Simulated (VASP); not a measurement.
Input of a VASP 6.6.1 run:

The input INCAR:

```
SYSTEM = Al12H3C
ALGO = Normal
EDIFF = 1E-6
ENCUT = 520
GGA = PE
GGA_COMPAT = .False.
ISIF = 2
ISMEAR = -1
LASPH = .True.
LCHARG = .True.
LELF = .True.
LREAL = .False.
LVHAR = .True.
LWAVE = .False.
NBANDS = 36
NELM = 120
NELMDL = -8
PREC = Accurate
SIGMA = 0.05
```

The input KPOINTS:

```
k-points
0
Gamma
  3 3 1
  0 0 0
```

POSCAR

```
Al12H3C
1.0
    5.7275650000      0.0000000000      0.0000000000
    2.8637820000      4.9602170000      0.0000000000
    0.0000000000      0.0000000000     16.6765370000
Al C H
12 1 3
Direct
    0.1666666208      0.1666667003      0.0599644878
    0.6666667081      0.1666667003      0.0599644878
    0.1666666712      0.6666665995      0.0599644878
    0.6666667585      0.6666665995      0.0599644878
   -0.1664909886      0.3332233247      0.2053597818
    0.3342600522      0.3316526273      0.2055764935
   -0.1678994525      0.8338092870      0.2056537877
    0.3343064657      0.8339538371      0.2055613225
   -0.0000441768      0.0003024061      0.3473166521
    0.5004213592     -0.0003163168      0.3967663071
    0.0003650991      0.4991493316      0.3473424968
    0.5010057121      0.4996037472      0.3472692802
    0.5002526899     -0.0002314415      0.5169875496
    0.5937158600      0.1133563310      0.5402270867
    0.2933501132      0.0931447152      0.5402907090
    0.6139901671     -0.2072076685      0.5402481342
```

Potentials or basis: VASP PAW PBE potentials, release 64 (Al, C, H).

Launch:

```bash
$ cat potpaw_PBE.64/Al/POTCAR potpaw_PBE.64/C/POTCAR potpaw_PBE.64/H/POTCAR > POTCAR
$ mpirun -np 1 vasp_std > vasp.out
```

Task: Estimate the band gap on the k mesh.

Result: Zero (an odd number of electrons rules out a gap without spin polarisation).

Task: What does it give for the largest force?

Result: 0.054 eV/Å.

Forces on the atoms (eV/Å):
```
Al   0.045 -0.026 -0.016
Al  -0.044 -0.026 -0.015
Al   0.000  0.000  0.054
Al   0.000  0.051 -0.016
Al  -0.001 -0.002  0.001
Al   0.002  0.000 -0.003
Al   0.001  0.002 -0.005
Al  -0.002  0.000 -0.003
Al  -0.002 -0.001  0.002
Al  -0.001  0.000  0.019
Al   0.001  0.002  0.002
Al  -0.001  0.001  0.004
C    0.011  0.000 -0.037
H    0.015  0.012  0.003
H   -0.024  0.010  0.005
H    0.000 -0.023  0.005
```

Caveat: the k points lie up to 0.42 Å⁻¹ apart, too coarse for converged energies and pressures of a metal; there is no dipole correction, which matters where the two faces differ.

Run time: the PBE single point behind this (16 atoms in its input) took 6.7 min of wall time on one MPI rank of Intel Xeon 8481C. The host was shared with other jobs.
